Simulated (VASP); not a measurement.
# K17Br16 (a cell with a defect) in VASP: single point with PBE

Aim: the single point of K17Br16 (a cell with a defect) with PBE.

All numbers are computed with VASP 6.6.1; they aren't measurements. Logs are shortened: lines on timing, memory, paths and dates and some standing lists are left out, and cuts for length are marked.

## Step 1: The cell of the first run

The cell holds a defect, 33 atoms: a = 11.605 Å, b = 11.605 Å, c = 11.605 Å, α = 109.47°, β = 109.47°, γ = 109.47°.

## Step 2: Single point, PBE, collinear spin (with an interstitial atom, then relaxed in part)

INCAR reads:

```
SYSTEM = K17Br16
PREC = Accurate
ENCUT = 520
EDIFF = 1E-6
ISMEAR = 0
SIGMA = 0.01
LREAL = Auto
LASPH = .True.
NELM = 150
ALGO = Normal
ISIF = 2
LWAVE = .False.
LCHARG = .True.
ISPIN = 2
MAGMOM = 0.111 0 0 0 0 0 0 0 0 0 0 0 0 0.111 0.111 0.111 0.111 0.111 0 0 0 0 0 0 0 0 0.111 0 0 0.111 0.111 0 0
LORBIT = 11
GGA = PE
LVHAR = .True.
NBANDS = 158
KPAR = 2
```

KPOINTS reads:

```
Automatic mesh
0
Gamma
  2 2 2
  0.5 0.5 0.5
```

POSCAR reads:

```
K17Br16
1.0
   -6.6999344334     -6.6999344334      6.6999344334
    6.6999344334      6.6999344334      6.6999344334
   -6.6999344334      6.6999344334     -6.6999344334
K Br
17 16
Direct
    0.2920750898      0.5420750898      0.2920750898
    0.4987123242      0.5037330712      0.0000000000
    0.2537330712      0.7487123242      0.0000000000
    0.7462669288      0.4949792530      0.7462669288
    0.5012876758      0.7512876758      0.7550207470
    0.2449792530     -0.0037330712      0.7462669288
    0.0000000000      0.5037330712      0.4987123242
    0.7550207470      0.7512876758      0.5012876758
    0.5012876758      0.0050207470      0.5012876758
    0.2537330712      0.2500000000      0.4987123242
    0.0000000000      0.7487123242      0.2537330712
    0.7462669288     -0.0037330712      0.2449792530
    0.4987123242      0.2500000000      0.2537330712
    0.0000000000     -0.0420750898      0.0000000000
    0.7079249102      0.2500000000      0.0000000000
    0.0000000000      0.2500000000      0.7079249102
    0.0000000000      0.2500000000      0.0000000000
    0.0000000000      0.5096967347      0.0000000000
    0.2540594503      0.5040594503      0.7462515637
    0.0000000000      0.7421921134      0.7459405497
    0.5078078866      0.5037484363      0.5078078866
    0.2537484363      0.7578078866      0.5078078866
    0.0000000000     -0.0040594503      0.4921921134
    0.7462515637      0.5040594503      0.2540594503
    0.5078078866      0.7578078866      0.2537484363
    0.2540594503     -0.0037484363      0.2540594503
    0.0000000000      0.2500000000      0.2596967347
    0.7459405497      0.7421921134      0.0000000000
    0.4921921134     -0.0040594503      0.0000000000
    0.2596967347      0.2500000000      0.0000000000
    0.7403032653     -0.0096967347      0.7403032653
    0.4921921134      0.2500000000      0.7459405497
    0.7459405497      0.2500000000      0.4921921134
```

Potentials or basis: VASP PAW PBE potentials, release 64 (K_sv, Br).

On the command line:

```bash
> cat potpaw_PBE.64/K_sv/POTCAR potpaw_PBE.64/Br/POTCAR > POTCAR
> mpirun -np 4 vasp_std > vasp.out
```

OUTCAR:

```text
SYSTEM = K17Br16
   PREC = Accurate
   ENCUT = 520
   EDIFF = 1E-6
   ISMEAR = 0
   LREAL = Auto
   LASPH = .True.
   NELM = 150
   ISIF = 2
   ISPIN = 2
   LORBIT = 11
   GGA = PE

 ion  position               nearest neighbor table
   1  0.292  0.542  0.292-  21 3.17  22 3.17  25 3.17  17 3.39
   2  0.499  0.504  0.000-  28 3.26
   3  0.254  0.749  0.000-  29 3.26
   4  0.746  0.495  0.746-  21 3.26
   5  0.501  0.751  0.755-  19 3.26
   6  0.245  0.996  0.746-  22 3.26
   7  0.000  0.504  0.499-  20 3.26
   8  0.755  0.751  0.501-  24 3.26
   9  0.501  0.005  0.501-  26 3.26
  10  0.254  0.250  0.499-  32 3.26
  11  0.000  0.749  0.254-  23 3.26
  12  0.746  0.996  0.245-  25 3.26
  13  0.499  0.250  0.254-  33 3.26
  14  0.000  0.958  0.000-  20 3.17  26 3.17  28 3.17  17 3.39
  15  0.708  0.250  0.000-  24 3.17  29 3.17  32 3.17  17 3.39
  16  0.000  0.250  0.708-  19 3.17  23 3.17  33 3.17  17 3.39
  17  0.000  0.250  0.000-  18 3.01  27 3.01  30 3.01  31 3.01   1 3.39  14 3.39  15 3.39  16 3.39

  18  0.000  0.510  0.000-  17 3.01
  19  0.254  0.504  0.746-  16 3.17   5 3.26
  20  0.000  0.742  0.746-  14 3.17   7 3.26
  21  0.508  0.504  0.508-   1 3.17   4 3.26
  22  0.254  0.758  0.508-   1 3.17   6 3.26
  23  0.000  0.996  0.492-  16 3.17  11 3.26
  24  0.746  0.504  0.254-  15 3.17   8 3.26
  25  0.508  0.758  0.254-   1 3.17  12 3.26
  26  0.254  0.996  0.254-  14 3.17   9 3.26
  27  0.000  0.250  0.260-  17 3.01
  28  0.746  0.742  0.000-  14 3.17   2 3.26
  29  0.492  0.996  0.000-  15 3.17   3 3.26
  30  0.260  0.250  0.000-  17 3.01
  31  0.740  0.990  0.740-  17 3.01
  32  0.492  0.250  0.746-  15 3.17  10 3.26
  33  0.746  0.250  0.492-  16 3.17  13 3.26

  LATTYP: Found a body centered cubic cell.
 ALAT       =    13.3998688668

  Lattice vectors:

 A1 = (  -6.6999344334,  -6.6999344334,   6.6999344334)
 A2 = (   6.6999344334,   6.6999344334,   6.6999344334)
 A3 = (  -6.6999344334,   6.6999344334,  -6.6999344334)

Analysis of symmetry for initial positions (statically):
=====================================================================
 Subroutine PRICEL returns:
 Original cell was already a primitive cell.

 Routine SETGRP: Setting up the symmetry group for a
 body centered cubic supercell.

 Subroutine GETGRP returns: Found 24 space group operations
 (whereof  6 operations were pure point group operations)
 out of a pool of 48 trial point group operations.

The static configuration has the point symmetry C_3v.
 The point group associated with its full space group is T_d .

[... 210 lines left out ...]
  ext. energy  EPLUGINS =         0.00000000
  ---------------------------------------------------
  free energy    TOTEN  =       -98.58427840 eV

  energy without entropy =      -98.58234361  energy(sigma->0) =      -98.58331100

 E-fermi :   2.8845     XC(G=0):  -7.3390

 val. band max:        2.8602302054   @ k =  -0.2500   0.2500   0.2500
 cond. band min:       2.8875487306   @ k =  -0.2500   0.2500   0.2500
 fundamental gap:      0.0273185253
 Fermi energy:         2.8845088211

 spin component 1

 k-point     1 :       0.2500    0.2500    0.2500
  band No.  band energies     occupation
      1     -30.2231      1.00000
      2     -29.9654      1.00000
      3     -29.9654      1.00000
      4     -29.9654      1.00000
      5     -29.9604      1.00000
      6     -29.5290      1.00000
[... 283 lines left out ...]
    143       4.6446      0.00000
    144       4.6650      0.00000
 Fermi energy:         2.8845088211

 spin component 2

 k-point     1 :       0.2500    0.2500    0.2500
  band No.  band energies     occupation
      1     -30.2187      1.00000
      2     -29.9615      1.00000
      3     -29.9615      1.00000
      4     -29.9615      1.00000
      5     -29.9564      1.00000
      6     -29.5267      1.00000
[... 283 lines left out ...]
    143       4.6724      0.00000
    144       4.6895      0.00000
 [bands above 144 left out]

------------------------ aborting loop because EDIFF is reached ----------------------------------------

  FORCE on cell =-STRESS in cart. coord.  units (eV):
  Direction    XX          YY          ZZ          XY          YZ          ZX
  --------------------------------------------------------------------------------------
  -------------------------------------------------------------------------------------
  Total        8.2377536      8.2377536      8.2377536     -0.0000000     -0.0000000      0.0000000
  in kB       10.9710383     10.9710383     10.9710383     -0.0000000     -0.0000000      0.0000000
  external PRESSURE =      10.9710383 kB  Pullay stress =       0.0000000 kB

 VOLUME and BASIS-vectors are now :
 -----------------------------------------------------------------------------
  energy-cutoff  :      520.00
  volume of cell :     1203.02
      direct lattice vectors                 reciprocal lattice vectors
    -6.699934433 -6.699934433  6.699934433    -0.074627596  0.000000000  0.074627596
     6.699934433  6.699934433  6.699934433     0.000000000  0.074627596  0.074627596
    -6.699934433  6.699934433 -6.699934433    -0.074627596  0.074627596  0.000000000

 POSITION                                       TOTAL-FORCE (eV/Angst)
 -----------------------------------------------------------------------------------
     -0.28190      3.63187      3.63187        -0.012474      0.012474      0.012474
      0.03364      0.03364      6.71632         0.004589      0.004589     -0.000423
      3.31633      3.31633      6.71632        -0.004589     -0.004589     -0.000423
     -6.68355      3.31633      3.31633        -0.000423     -0.004589     -0.004589
     -3.38361      6.73357      3.33358        -0.004589      0.004589      0.000423
      0.03364     10.03352      3.31633         0.004589      0.000423     -0.004589
[... 25 lines left out ...]
     -6.62042      3.37508     -0.02511        -0.003972     -0.002989      0.002989
     -6.62042     -0.02511      3.37508        -0.003972      0.002989     -0.002989
 -----------------------------------------------------------------------------------
    total drift:                                0.000001     -0.000001     -0.000001

  FREE ENERGIE OF THE ION-ELECTRON SYSTEM (eV)
  ---------------------------------------------------
  free  energy   TOTEN  =       -98.5842783970 eV

  energy  without entropy=      -98.5823436104  energy(sigma->0) =      -98.58331100

 total charge

# of ion       s       p       d       tot
------------------------------------------
    1        1.963   5.575   0.025   7.563
    2        1.960   5.578   0.023   7.560
    3        1.960   5.578   0.023   7.560
    4        1.960   5.578   0.023   7.560
    5        1.960   5.578   0.023   7.560
    6        1.960   5.578   0.023   7.560
[... 25 lines left out ...]
   32        1.603   3.297   0.001   4.901
   33        1.603   3.297   0.001   4.901
--------------------------------------------------
tot         59.002 147.544   0.433 206.980

 magnetization (x)

# of ion       s       p       d       tot
------------------------------------------
    1        0.003  -0.000   0.000   0.003
    2        0.002  -0.000   0.000   0.002
    3        0.002  -0.000   0.000   0.002
    4        0.002  -0.000   0.000   0.002
    5        0.002  -0.000   0.000   0.002
    6        0.002  -0.000   0.000   0.002
[... 25 lines left out ...]
   32        0.002   0.000   0.000   0.002
   33        0.002   0.000   0.000   0.002
--------------------------------------------------
tot          0.068   0.001   0.002   0.072
```

OSZICAR:

```text
N       E                     dE             d eps       ncg     rms          rms(c)
DAV:   1     0.221342446258E+04    0.22134E+04   -0.11580E+05  1264   0.145E+03
DAV:   2     0.120586568643E+03   -0.20928E+04   -0.20491E+04  1600   0.381E+02
DAV:   3    -0.935439659383E+02   -0.21413E+03   -0.21326E+03  1640   0.104E+02
DAV:   4    -0.100989457838E+03   -0.74455E+01   -0.74259E+01  1664   0.214E+01
DAV:   5    -0.101702678670E+03   -0.71322E+00   -0.71085E+00  2240   0.421E+00    0.135E+01
DAV:   6    -0.987086505192E+02    0.29940E+01   -0.57893E+00  1464   0.373E+00    0.949E+00
DAV:   7    -0.984326246089E+02    0.27603E+00   -0.33172E+00  1656   0.301E+00    0.465E+00
DAV:   8    -0.985498707822E+02   -0.11725E+00   -0.43972E-01  1784   0.136E+00    0.182E+00
DAV:   9    -0.985707327265E+02   -0.20862E-01   -0.33287E-02  1736   0.425E-01    0.502E-01
DAV:  10    -0.985768762360E+02   -0.61435E-02   -0.46390E-03  1560   0.166E-01    0.261E-01
DAV:  11    -0.985832305170E+02   -0.63543E-02   -0.60078E-03  1416   0.170E-01    0.890E-02
DAV:  12    -0.985840396094E+02   -0.80909E-03   -0.81299E-04  1664   0.629E-02    0.461E-02
DAV:  13    -0.985842433064E+02   -0.20370E-03   -0.27206E-04  1624   0.349E-02    0.292E-02
DAV:  14    -0.985842754092E+02   -0.32103E-04   -0.58287E-05  1552   0.144E-02    0.139E-02
DAV:  15    -0.985842766343E+02   -0.12251E-05   -0.33382E-06  1152   0.416E-03    0.106E-02
DAV:  16    -0.985842783386E+02   -0.17042E-05   -0.10486E-05  1144   0.622E-03    0.344E-03
DAV:  17    -0.985842783970E+02   -0.58444E-07   -0.11802E-06  1032   0.276E-03
   1 F= -.98584278E+02 E0= -.98583311E+02  d E =-.193479E-02  mag=     0.4995
```

stdout:

```text
POSCAR found type information on POSCAR K Br
 POSCAR found :  2 types and      33 ions
 scaLAPACK will be used
 LDA part: xc-table for (Slater+PW92), standard interpolation
 POSCAR, INCAR and KPOINTS ok, starting setup
 FFT: planning ... GRIDC
 FFT: planning ... GRID_SOFT
 FFT: planning ... GRID
 WAVECAR not read
 entering main loop
```

It took 11 min on 4 MPI ranks of Intel Xeon Platinum 8559C (Emerald Rapids), shared host; peak memory 1.2 GiB.

Results:

| Quantity | Value |
| --- | --- |
| Free energy | -98.5843 eV |
| Pressure | 1.1 GPa |
| Largest force | 0.022 eV/Å |
| Net moment | 0.50 μB per cell |
| Valence electrons inside the program's atomic spheres | K 7.56, 7.61 (each value once); Br 4.90 |

Forces on the atoms (eV/Å):
```
K   -0.012  0.012  0.012
K    0.005  0.005  0.000
K   -0.005 -0.005  0.000
K    0.000 -0.005 -0.005
K   -0.005  0.005  0.000
K    0.005  0.000 -0.005
K    0.005  0.000  0.005
K   -0.005  0.000  0.005
K    0.000  0.005  0.005
K    0.000 -0.005  0.005
K   -0.005  0.000 -0.005
K    0.005 -0.005  0.000
K    0.000  0.005 -0.005
K   -0.012 -0.012 -0.012
K    0.012  0.012 -0.012
K    0.012 -0.012  0.012
K    0.000  0.000  0.000
Br   0.010  0.010  0.010
Br  -0.003  0.003 -0.004
Br   0.003  0.004  0.003
Br   0.004 -0.003 -0.003
Br   0.003 -0.004 -0.003
Br  -0.003  0.004 -0.003
Br  -0.003 -0.004  0.003
Br   0.003 -0.003 -0.004
Br   0.004  0.003  0.003
Br  -0.010  0.010 -0.010
Br   0.003  0.003  0.004
Br  -0.003 -0.003  0.004
Br  -0.010 -0.010  0.010
Br   0.010 -0.010 -0.010
Br  -0.004 -0.003  0.003
Br  -0.004  0.003 -0.003
```

Levels at points of the mesh, in eV from the Fermi level:
Spin up:
```
           k point  band 130  band 131  band 132  band 133  band 134  band 135
(0.25, 0.25, 0.25)     -4.82     -4.82     -4.82      0.50      0.79      0.79
```
Spin down:
| k point | band 129 | band 130 | band 131 | band 132 | band 133 | band 134 | band 135 | band 136 |
| --- | --- | --- | --- | --- | --- | --- | --- | --- |
| (0.25, 0.25, 0.25) | -4.85 | -4.82 | -4.82 | -4.82 | 0.54 | 0.82 | 0.82 | 0.82 |

Caveat: the cell differs from its parent crystal (with an interstitial atom, then relaxed in part).
